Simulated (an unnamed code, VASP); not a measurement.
This is a calculation of CrN2 for the unnamed code.

Contents of input.yaml:

```yaml
crystal:
  lattice:
    - [3.901786, 0.0, 0.0]
    - [0.0, 4.809512, 0.0]
    - [0.0, 0.0, 2.78417]
  atoms:
    - { symbol: Cr, position: [0.0, 0.0, 0.0], spin: 3.0 }
    - { symbol: Cr, position: [0.5, 0.5, 0.5], spin: 3.0 }
    - { symbol: "N", position: [0.86617, 0.588775, 0.0] }
    - { symbol: "N", position: [0.13383, 0.411225, 0.0] }
    - { symbol: "N", position: [0.36617, 0.911225, 0.5] }
    - { symbol: "N", position: [0.63383, 0.088775, 0.5] }
hamiltonian:
  xc: pbesol
  pseudopotentials: { kind: paw }
magnetization:
  spin_polarized: true
kpoints:
  mp_grid: { grid: [7, 6, 10] }
scf:
  occupations: { method: fermi_dirac, width: 0.05 }
output:
  forces: true
  stress: true
  eigenvalues: true
relax:
  f_tol: 0.01
  max_steps: 40
  cell: { stress_tol: 0.05 }
```

Potentials or basis: unnamed-code PAW.

Run with:

```console
$ dft run input.yaml --threads 1 --pin off --max-ram 3584MiB --backend cpu --events-out ev --progress --plain --runs-dir out
```

**Question.** Translate it to VASP 6.6.1. Potentials there: VASP PAW PBE potentials, release 64 (Cr_pv, N).

**Answer.** As run (the cutoff follows the program's own potentials):

INCAR

```
SYSTEM = CrN2
PREC = Accurate
ENCUT = 600
EDIFF = 1E-6
ISMEAR = -1
SIGMA = 0.05
LREAL = .False.
LASPH = .True.
NELM = 150
ALGO = Normal
ISIF = 3
LWAVE = .False.
LCHARG = .False.
ISPIN = 2
MAGMOM = 3 3 0 0 0 0
LORBIT = 11
LMAXMIX = 4
GGA = PS
IBRION = 2
NSW = 60
EDIFFG = -0.01
```

The input KPOINTS:

```
Automatic mesh
0
Gamma
  7 6 10
  0 0 0
```

File POSCAR:

```
CrN2
1.0
    3.9017860000      0.0000000000      0.0000000000
    0.0000000000      4.8095120000      0.0000000000
    0.0000000000      0.0000000000      2.7841700000
Cr N
2 4
Direct
    0.0000000000      0.0000000000      0.0000000000
    0.5000000000      0.5000000000      0.5000000000
    0.8661700000      0.5887750000      0.0000000000
    0.1338300000      0.4112250000      0.0000000000
    0.3661700000      0.9112250000      0.5000000000
    0.6338300000      0.0887750000      0.5000000000
```

Potentials or basis: VASP PAW PBE potentials, release 64 (Cr_pv, N).

Command:

```bash
$ cat potpaw_PBE.64/Cr_pv/POTCAR potpaw_PBE.64/N/POTCAR > POTCAR
$ mpirun -np 1 vasp_std > vasp.out
```

Both were run:

|  | VASP | unnamed code | unnamed code less VASP |
| --- | --- | --- | --- |
| gap on the k mesh at the Fermi level, each at its own relaxed structure (eV) | none | none | - |
| net moment per atom (μB) | 0.70 | 0.70 | 0.000 |
| size of the moment on the site where the two differ most (μB) | 2.14 | 1.80 | -0.333 |
| relaxed volume (Å³/atom) | 8.35 | 8.35 | +0.003 |
| relaxed length of the cell vector where the two differ most in proportion (Å) | 2.739 | 2.740 | +0.0009 |

VASP's potentials were made for PBE, not for PBEsol. Site moments also hang on the region over which each program counts them. A gap of «none» marks a metal or a gap that the smearing closes. VASP's potentials hold 44 valence electrons a cell and the unnamed code's 48, so a difference there can come from the potentials and not from the codes.

Noted on the unnamed code's run: the plane-wave basis is chosen anew once the cell has moved, so the energies of steps on either side of that aren't comparable.

Cost of the runs:

|  | unnamed code | VASP |
| --- | --- | --- |
| wall time | 113 s | not given |
| run on | 1 thread | 1 core |
| processor | Intel Xeon at 2.3 GHz | AMD EPYC 7R43 (Zen 3) |
| launch command | `dft run input.yaml --threads 1 --pin off --max-ram 3584MiB --backend cpu --events-out ev --progress --plain --runs-dir out` | `mpirun -np 1 vasp_std > vasp.out` |

Each time is that of a single run on a host shared with other jobs, which can slow it. The unnamed code's time covers its whole relaxation, of 8 steps. The unnamed code was a development build.
